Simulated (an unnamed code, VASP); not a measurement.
# Al3Cu in VASP and in the unnamed code

```
Al Cu
1.0
     4.08419    0.00000    0.00000
     0.00000    4.08419    0.00000
     0.00000    0.00000    3.61737
Al Cu
3 1
Direct
  0.00000 0.50000 0.50000
  0.50000 0.00000 0.50000
  0.50000 0.50000 0.00000
  0.00000 0.00000 0.00000
```

Alike in both runs: task single point; functional LDA; k mesh 12 × 12 × 12; occupations gaussian, width 0.15 eV; no spin polarisation.

|  | VASP | unnamed code |
| --- | --- | --- |
| version | VASP 6.6.1 | unnamed code |
| potentials or method | VASP PAW LDA potentials, release 64 (Al, Cu), cutoff 520 eV | scalar-relativistic, plane waves, PAW |
| valence electrons in the cell | 20 | 28 |

```csv
,VASP,unnamed code,unnamed code less VASP
gap on the k mesh at the Fermi level (eV),none,none,-
pressure (GPa),-4.2,-4.4,-0.27
"traceless stress, the component that is largest in VASP (GPa)",6.08,6.06,-0.015
```

LDA's correlation is that of Perdew and Zunger in VASP and of Perdew and Wang (1992) in the unnamed code. A gap of «none» marks a metal or a gap that the smearing closes. VASP's potentials hold 20 valence electrons a cell and the unnamed code's 28, so a difference there can come from the potentials and not from the codes.

Run times:

|  | VASP | unnamed code |
| --- | --- | --- |
| wall time | not given | 17 s |
| run on | 1 core | 2 threads |
| processor | Intel Xeon Platinum 8259CL (Skylake/Cascade Lake) | Arm Neoverse N1 |
| launch command | `mpirun -np 1 vasp_std > vasp.out` | `dft run input.yaml --threads 2 --pin off --max-ram 4096MiB --backend cpu --events-out ev --progress --plain --runs-dir out` |

Each run was timed once on a shared host, so it is rough. A time includes anything else that the run computed. The unnamed code was a development build. These times show the scale of the cost.
